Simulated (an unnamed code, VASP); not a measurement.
## One calculation of Ta, two programs

The input POSCAR:

```
Ta
1.0
   -1.6400000000      1.6400000000      1.6400000000
    1.6400000000     -1.6400000000      1.6400000000
    1.6400000000      1.6400000000     -1.6400000000
Ta
1
Direct
    0.0000000000      0.0000000000      0.0000000000
```

File INCAR.step1:

```
PREC = Accurate
ENCUT = 550
ISMEAR = 0
SIGMA = 0.1
LREAL = F
LASPH = T
NELM = 120
NBANDS = 12
GGA = PE
ALGO = Normal
EDIFF = 1E-5
LWAVE = T
LCHARG = F
GGA_COMPAT = F
```

INCAR.step2

```
PREC = Accurate
ENCUT = 550
EDIFF = 1E-6
ISMEAR = 0
SIGMA = 0.1
LREAL = F
LASPH = T
NELM = 120
ALGO = Normal
ISIF = 2
LWAVE = F
LCHARG = F
METAGGA = R2SCAN
LMIXTAU = T
LUSE_VDW = T
IVDW_NL = 2
BPARAM = 11.95
CPARAM = 0.0093
NBANDS = 12
ISTART = 1
GGA_COMPAT = F
```

File KPOINTS:

```
regular mesh
0
Gamma
  8 8 8
```

Input for the unnamed code:

```yaml
crystal:
  lattice:
    - [-1.64, 1.64, 1.64]
    - [1.64, -1.64, 1.64]
    - [1.64, 1.64, -1.64]
  atoms:
    - { symbol: Ta, position: [0.0, 0.0, 0.0] }
basis:
  ecutwfc: 500
kpoints:
  mp_grid: { grid: [8, 8, 8] }
hamiltonian:
  xc: r2scan
  dispersion: rvv10
  pseudopotentials: { kind: paw, paw: { folder: soft_1 } }
scf:
  occupations: { method: gaussian, width: 0.1 }
output:
  forces: true
  stress: true
  eigenvalues: true
```

Alike in both runs: task single point; functional r2SCAN; dispersion rVV10; k mesh 8 × 8 × 8; occupations gaussian, width 0.1 eV; no spin polarisation.

|  | VASP | unnamed code |
| --- | --- | --- |
| version | VASP 6.6.1 | unnamed code |
| potentials or method | VASP PAW PBE potentials, release 64 (Ta_pv) | scalar-relativistic, plane waves, PAW |
| plane-wave cutoff (eV) | 550 | 500 |
| valence electrons in the cell | 11 | 13 |

The unnamed code gave:

```
gap on the k mesh at the Fermi level (eV) : none
pressure (GPa)                            : 0.3
```

**Question.** Estimate VASP's values.

**Answer.** gap on the k mesh at the Fermi level (eV): none; pressure (GPa): 1.7.

VASP's potentials were made for PBE, not for r2SCAN. A gap of «none» marks a metal or a gap that the smearing closes. VASP's potentials hold 11 valence electrons a cell and the unnamed code's 13, so a difference there can come from the potentials and not from the codes.

Spin-orbit coupling is off throughout.

Run times:

|  | unnamed code | VASP |
| --- | --- | --- |
| wall time | 0.89 s | not given |
| run on | 8 threads | 1 core |
| processor | AMD EPYC 7R43 (Zen 3) | Intel Xeon 8259CL |
| launch command | `dft run input.yaml --threads 8 --pin off --max-ram 24576MiB --backend cpu --events-out ev --progress --plain --runs-dir out` | `mpirun -np 1 vasp_std > vasp.out` |

Each time is that of a single run on a shared host, so it is rough. A time includes anything else that the run computed. The unnamed code was a development build.
